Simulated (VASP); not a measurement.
# NaNiO2 (C2/m) in VASP: single point with LDA

Aim: the single point of NaNiO2 with LDA.

Everything below comes from runs of VASP 6.6.1. Logs are shortened: lines on timing, memory, paths and dates and some standing lists are left out, and cuts for length are marked.

## Step 1: The cell of the first run

The structure is monoclinic, space group C2/m (No. 12). Conventional cell: a = 5.282 Å, b = 2.798 Å, c = 5.409 Å, α = 90.00°, β = 110.87°, γ = 90.00°. Na (site symmetry 2/m) has 6 O at 2.28 to 2.31 Å and 6 Na at 2.80 to 2.99 Å and 6 Ni at 3.03 to 3.05 Å within 3.1 Å. Ni (site symmetry 2/m) has 6 O at 1.87 to 2.12 Å within 2.5 Å. O (site symmetry m) has 3 Ni at 1.87 to 2.12 Å and 3 Na at 2.28 to 2.31 Å and 1 O at 2.48 Å within 2.5 Å.

## Step 2: Single point, LDA, collinear spin, ferromagnetic start

Contents of INCAR:

```
SYSTEM = NaNiO2
ALGO     = Fast           ! electronic algorithm
EDIFF    = 1E-7           ! SCF threshold, eV
ENCUT    = 520            ! plane-wave cutoff, eV
GGA      = CA             ! functional
ISIF     = 2              ! what is computed and relaxed
ISMEAR   = 0              ! smearing method
ISPIN    = 2              ! spin polarisation
LASPH    = .TRUE.         ! aspherical terms in the spheres
LCHARG   = .TRUE.         ! write CHGCAR
LELF     = .TRUE.         ! ELF
LMAXMIX  = 4              ! l up to which the mixer works
LORBIT   = 11             ! projections on sites
LREAL    = .FALSE.        ! projectors in reciprocal space
LVHAR    = .TRUE.       
LWAVE    = .FALSE.        ! write WAVECAR
MAGMOM   = 0 1 0 0        ! initial moments
NBANDS   = 26             ! bands
NELM     = 150            ! most SCF steps
PREC     = Accurate       ! precision mode
SIGMA    = 0.02           ! smearing width, eV
```

Contents of KPOINTS:

```
k-points
0
G
  10 10 6
  0 0 0
```

Contents of POSCAR:

```
NaNiO2
1.0
    2.6412435040     -1.3991334713      0.0021773172
    2.6412435040      1.3991334713      0.0021773172
   -1.9311703885      0.0000000000      5.0527666270
Na Ni O
1 1 2
Direct
    0.5000000000      0.5000000000      0.5000000000
    0.0000000000      0.0000000000      0.0000000000
    0.2854437713      0.2854437713      0.8054633498
    0.7145562287      0.7145562287      0.1945366502
```

Potentials or basis: VASP PAW LDA potentials, release 64 (Na_pv, Ni, O).

Run with:

```console
$ cat potpaw_LDA.64/Na_pv/POTCAR potpaw_LDA.64/Ni/POTCAR potpaw_LDA.64/O/POTCAR > POTCAR
$ mpirun -np 1 vasp_std > vasp.out
```

OUTCAR:

```text
SYSTEM = NaNiO2
   EDIFF = 1E-7
   ENCUT = 520
   GGA = CA
   ISIF = 2
   ISMEAR = 0
   ISPIN = 2
   LASPH = .TRUE.
   LORBIT = 11
   LREAL = .FALSE.
   NELM = 150
   PREC = Accurate

 ion  position               nearest neighbor table
   1  0.500  0.500  0.500-   3 2.28   3 2.28   4 2.28   4 2.28   3 2.31   4 2.31
   2  0.000  0.000  0.000-   4 1.87   4 1.87   3 1.87   3 1.87   3 2.12   4 2.12
   3  0.285  0.285  0.805-   2 1.87   2 1.87   2 2.12   1 2.28   1 2.28   1 2.31
   4  0.715  0.715  0.195-   2 1.87   2 1.87   2 2.12   1 2.28   1 2.28   1 2.31

  LATTYP: Found a base centered monoclinic cell.
 ALAT       =     5.2824888029
 B/A-ratio  =     0.5297251063
 C/A-ratio  =     1.0239944632
 COS(beta)  =    -0.3562431551

  Lattice vectors:

 A1 = (   2.6412435040,  -1.3991334713,   0.0021773172)
 A2 = (   2.6412435040,   1.3991334713,   0.0021773172)
 A3 = (  -1.9311703885,   0.0000000000,   5.0527666270)

Analysis of symmetry for initial positions (statically):
=====================================================================
 Subroutine PRICEL returns:
 Original cell was already a primitive cell.

 Routine SETGRP: Setting up the symmetry group for a
 base centered monoclinic supercell.

 Subroutine GETGRP returns: Found  4 space group operations
 (whereof  4 operations were pure point group operations)
 out of a pool of  4 trial point group operations.

The static configuration has the point symmetry C_2h.

Analysis of symmetry for dynamics (positions and initial velocities):
=====================================================================
 Subroutine PRICEL returns:
 Original cell was already a primitive cell.

 Routine SETGRP: Setting up the symmetry group for a
 base centered monoclinic supercell.

 Subroutine GETGRP returns: Found  4 space group operations
 (whereof  4 operations were pure point group operations)
 out of a pool of  4 trial point group operations.

The dynamic configuration has the point symmetry C_2h.

Analysis of structural, dynamic, and magnetic symmetry:
=====================================================================
 Subroutine PRICEL returns:
 Original cell was already a primitive cell.

 Routine SETGRP: Setting up the symmetry group for a
 base centered monoclinic supercell.

 Subroutine GETGRP returns: Found  4 space group operations
 (whereof  4 operations were pure point group operations)
 out of a pool of  4 trial point group operations.

The overall configuration has the point symmetry C_2h.

 Subroutine INISYM returns: Found  4 space group operations
 (whereof  4 operations are pure point group operations),
 and found     1 'primitive' translations

----------------------------------------------------------------------------------------

                                     Primitive cell

  volume of cell :      37.3563

  direct lattice vectors                    reciprocal lattice vectors
     2.641243504 -1.399133471  0.002177317     0.189245147 -0.357364047  0.072329607
     2.641243504  1.399133471  0.002177317     0.189245147  0.357364047  0.072329607
    -1.931170389  0.000000000  5.052766627    -0.000163097  0.000000000  0.197849041

  length of vectors
     2.988937346  2.988937346  5.409239286     0.410797225  0.410797225  0.197849108

  position of ions in fractional coordinates (direct lattice)
     0.500000000  0.500000000  0.500000000
     0.000000000  0.000000000  0.000000000
     0.285443771  0.285443771  0.805463350
     0.714556229  0.714556229  0.194536650

  ion indices of the primitive-cell ions
   primitive index   ion index
                 1           1
                 2           2
                 3           3
                 4           4

----------------------------------------------------------------------------------------

 KPOINTS: k-points

Automatic generation of k-mesh.
 Grid dimensions read from file:
 generate k-points for:   10   10    6

 Generating k-lattice:

  Cartesian coordinates                     Fractional coordinates (reciprocal lattice)
     0.018924515 -0.035736405  0.007232961     0.100000000 -0.000000000  0.000000000
     0.018924515  0.035736405  0.007232961    -0.000000000  0.100000000  0.000000000
    -0.000027183  0.000000000  0.032974840    -0.000000000 -0.000000000  0.166666667

  Length of vectors
     0.041079722  0.041079722  0.032974851

  Shift w.r.t. Gamma in fractional coordinates (k-lattice)
     0.000000000  0.000000000  0.000000000

 Subroutine IBZKPT returns following result:
 ===========================================

 Found    172 irreducible k-points:

 Following reciprocal coordinates:
            Coordinates               Weight
  0.000000  0.000000  0.000000      1.000000
  0.100000  0.000000 -0.000000      4.000000
  0.200000  0.000000 -0.000000      4.000000
  0.300000 -0.000000 -0.000000      4.000000
  0.400000  0.000000 -0.000000      4.000000
  0.500000  0.000000  0.000000      2.000000
[... 16 lines left out ...]
  0.300000  0.300000 -0.000000      2.000000
  0.400000  0.300000 -0.000000      4.000000
 [... further k-points ...]
   k-points           NKPTS =    172   k-points in BZ     NKDIM =    172   number of bands    NBANDS=     26
   number of dos      NEDOS =    301   number of ions     NIONS =      4
   total plane-waves  NPLWV =  23040
   dimension x,y,z NGX =    24 NGY =   24 NGZ =   40
   dimension x,y,z NGXF=    48 NGYF=   48 NGZF=   80
   ions per type =               1   1   2
   NGX,Y,Z   is equivalent  to a cutoff of  13.35, 13.35, 12.29 a.u.
   NGXF,Y,Z  is equivalent  to a cutoff of  26.70, 26.70, 24.59 a.u.
 SYSTEM =  NaNiO2
   PREC   = accura    normal or accurate (medium, high low for compatibility)
   ISTART =      0    job   : 0-new  1-cont  2-samecut
   ICHARG =      2    charge: 1-file 2-atom 10-const
   ISPIN  =      2    spin polarized calculation?
   LNONCOLLINEAR =      F non collinear calculations
   LSORBIT =      F    spin-orbit coupling
   LASPH  =      T    aspherical Exc in radial PAW
   ENCUT  =  520.0 eV  38.22 Ry    6.18 a.u.   5.56  5.56 10.06*2*pi/ulx,y,z
   NELM   =    150;   NELMIN=  2; NELMDL= -5     # of ELM steps
   EDIFF  = 0.1E-06   stopping-criterion for ELM
   LREAL  =      F    real-space projection
   EDIFFG = 0.1E-05   stopping-criterion for IOM
   NSW    =      0    number of steps for IOM
   IBRION =     -1    ionic relax: 0-MD 1-quasi-New 2-CG
   NFREE  =      0    steps in history (QN), initial steepest desc. (CG)
   ISIF   =      2    stress and relaxation
   ISYM   =      2    0-nonsym 1-usesym 2-fastsym
   POTIM  = 0.5000    time-step for ionic-motion
   TEBEG  =    0.0;   TEEND  =   0.0 temperature during run
   PSTRESS=    0.0 pullay stress
   NELECT =      29.0000    total number of electrons
   NUPDOWN=      -1.0000    fix difference up-down
   EMIN   =  10.00;   EMAX   =-10.00  energy-range for DOS
   EFERMI =   0.00;   METHOD = LEGACY
   ISMEAR =     0;   SIGMA  =   0.02  broadening in eV -4-tet -1-fermi 0-gaus
   EFERMI_NEDOS =   21; number of points for ismear=-14 and -15
   IALGO  =     68    algorithm
   IMIX   =      4    mixing-type and parameters
     AMIX     =   0.40;   BMIX     =  1.00
     AMIX_MAG =   1.60;   BMIX_MAG =  1.00
  volume/ion in A,a.u.               =       9.34        63.02
  Fermi-wavevector in a.u.,A,eV,Ry     =   1.504595  2.843272 30.800953  2.263806
  Thomas-Fermi vector in A             =   2.615554
   LORBIT       =     11    0 simple, 1 ext, 2 COOP (PROOUT), +10 PAW based schemes
   GGA     = CA    functional components
   LHFCALC =     F    Hartree Fock is set to
   AEXX    =    0.0000 exact exchange contribution
   IVDW    =     0    specifies the selected vdW correction
   LEPSILON=     F    determine dielectric tensor
   LRPA    =     F    only Hartree local field effects (RPA)
 spin polarized calculation
 RMM-DIIS sequential band-by-band and
 Gauss-broadening in eV      SIGMA  =   0.02
  energy-cutoff  :      520.00
  volume of cell :       37.36
 maximum number of plane-waves:      1019
 NGX is ok and might be reduce to    24
   NGX = 11   NGY = 11   NGZ = 21

 number of electron      28.9999995 magnetization       0.9885111

 Free energy of the ion-electron system (eV)
  ---------------------------------------------------
  ext. energy  EPLUGINS =         0.00000000
  ---------------------------------------------------
  free energy    TOTEN  =       -24.20922049 eV

  energy without entropy =      -24.20903654  energy(sigma->0) =      -24.20912851

 E-fermi :   5.5336     XC(G=0): -12.1965

 val. band max:        5.5170817117   @ k =   0.1000   0.0000   0.3333
 cond. band min:       5.5357176236   @ k =  -0.1000  -0.0000   0.3333
 fundamental gap:      0.0186359119
 Fermi energy:         5.5335541682

 spin component 1

 k-point     1 :       0.0000    0.0000    0.0000
  band No.  band energies     occupation
      1     -17.5454      1.00000
      2     -17.3032      1.00000
      3     -17.2816      1.00000
      4     -14.4604      1.00000
      5     -12.4079      1.00000
      6      -1.6501      1.00000
[... 685 lines left out ...]
     25      25.0582      0.00000
     26      25.6753      0.00000

 [... further k-points ...]

 spin component 2

 k-point     1 :       0.0000    0.0000    0.0000
  band No.  band energies     occupation
      1     -17.5325      1.00000
      2     -17.2956      1.00000
      3     -17.2774      1.00000
      4     -14.2551      1.00000
      5     -12.1914      1.00000
      6      -1.4478      1.00000
[... 685 lines left out ...]
     25      25.1592      0.00000
     26      25.8033      0.00000

 [... further k-points ...]

------------------------ aborting loop because EDIFF is reached ----------------------------------------

  FORCE on cell =-STRESS in cart. coord.  units (eV):
  Direction    XX          YY          ZZ          XY          YZ          ZX
  --------------------------------------------------------------------------------------
  -------------------------------------------------------------------------------------
  Total        0.0593765      0.1994374      0.0909548      0.0000000      0.0000000      0.0783719
  in kB        2.5466066      8.5536904      3.9009702      0.0000000      0.0000000      3.3613020
  external PRESSURE =       5.0004224 kB  Pullay stress =       0.0000000 kB

 VOLUME and BASIS-vectors are now :
 -----------------------------------------------------------------------------
  energy-cutoff  :      520.00
  volume of cell :       37.36
      direct lattice vectors                 reciprocal lattice vectors
     2.641243504 -1.399133471  0.002177317     0.189245147 -0.357364047  0.072329607
     2.641243504  1.399133471  0.002177317     0.189245147  0.357364047  0.072329607
    -1.931170389  0.000000000  5.052766627    -0.000163097  0.000000000  0.197849041

 POSITION                                       TOTAL-FORCE (eV/Angst)
 -----------------------------------------------------------------------------------
      1.67566      0.00000      2.52856         0.000000     -0.000000      0.000000
      0.00000      0.00000      0.00000         0.000000      0.000000      0.000000
     -0.04763      0.00000      4.07106        -0.038041      0.000000     -0.025339
      3.39895      0.00000      0.98606         0.038041      0.000000      0.025339
 -----------------------------------------------------------------------------------
    total drift:                                0.000000      0.000000     -0.000000

  FREE ENERGIE OF THE ION-ELECTRON SYSTEM (eV)
  ---------------------------------------------------
  free  energy   TOTEN  =       -24.2092204865 eV

  energy  without entropy=      -24.2090365421  energy(sigma->0) =      -24.20912851

 total charge

# of ion       s       p       d       tot
------------------------------------------
    1        0.079   6.018   0.000   6.097
    2        0.463   0.680   8.270   9.413
    3        1.554   3.415   0.000   4.968
    4        1.554   3.415   0.000   4.968
--------------------------------------------------
tot          3.649  13.527   8.270  25.446

 magnetization (x)

# of ion       s       p       d       tot
------------------------------------------
    1        0.003   0.003   0.000   0.006
    2        0.004  -0.001   0.656   0.659
    3        0.009   0.122   0.000   0.131
    4        0.009   0.122   0.000   0.131
--------------------------------------------------
tot          0.026   0.246   0.656   0.927
```

Wall time 2.5 min (1 thread of Intel Xeon 6975P-C (Granite Rapids), shared host); peak memory 0.33 GiB.

Results:

```yaml
Free_energy: -24.2092 eV
Pressure: 0.5 GPa
Largest_force: 0.046 eV/Å
Band_gap_on_the_k_mesh: zero (filled and empty bands overlap)
Net_moment: 0.99 μB per cell
Site_moments: Na +0.01; Ni +0.66; O +0.13 μB
Valence_electrons_inside_the_program's_atomic_spheres: Na 6.10; Ni 9.41; O 4.97
```

Forces in eV/Å, atoms in the order of the input:
```
Na   0.000  0.000  0.000
Ni   0.000  0.000  0.000
O   -0.038  0.000 -0.025
O    0.038  0.000  0.025
```

Stress tensor (GPa, compression positive):
```
0.25 0.00 0.34
0.00 0.86 0.00
0.34 0.00 0.39
```

Levels at points of the mesh, in eV from the Fermi level:
Spin up:
```csv
k point,band 13,band 14,band 15,band 16,band 17,band 18
"(0.00, 0.00, 0.00)",-2.42,-1.67,0.10,0.89,3.62,7.25
"(0.50, 0.00, 0.00)",-2.37,-1.88,-0.18,0.41,8.47,8.58
"(0.50, 0.50, 0.00)",-2.21,-1.86,-0.25,0.86,7.06,8.66
"(0.00, 0.00, 0.50)",-2.53,-1.52,0.17,0.95,5.49,6.33
"(0.50, 0.00, 0.50)",-2.38,-1.92,-0.08,0.48,6.93,9.08
"(0.50, 0.50, 0.50)",-2.21,-1.83,-0.44,0.85,8.11,8.39
```
Spin down:
```
           k point  band 11  band 12  band 13  band 14  band 15  band 16  band 17  band 18
(0.00, 0.00, 0.00)    -2.22    -2.09    -2.07    -1.20     0.87     1.35     3.76     7.35
(0.50, 0.00, 0.00)    -3.36    -2.06    -1.79    -1.34     0.58     0.95     8.59     8.69
(0.50, 0.50, 0.00)    -3.15    -1.97    -1.68    -1.31     0.62     1.29     7.13     8.75
(0.00, 0.00, 0.50)    -2.23    -2.19    -2.09    -1.07     0.95     1.41     5.61     6.54
(0.50, 0.00, 0.50)    -3.09    -2.14    -1.79    -1.39     0.72     0.98     7.01     9.18
(0.50, 0.50, 0.50)    -3.42    -1.87    -1.68    -1.30     0.44     1.28     8.25     8.46
```

Caveat: a cell with one magnetic atom can't hold antiferromagnetic order, which such compounds often take; semilocal functionals often make such compounds metallic where correlation or magnetic order opens a gap, which also shifts bond lengths. With open d or f shells a metallic result of LDA can be an artefact of self-interaction; +U or a hybrid may open a gap.
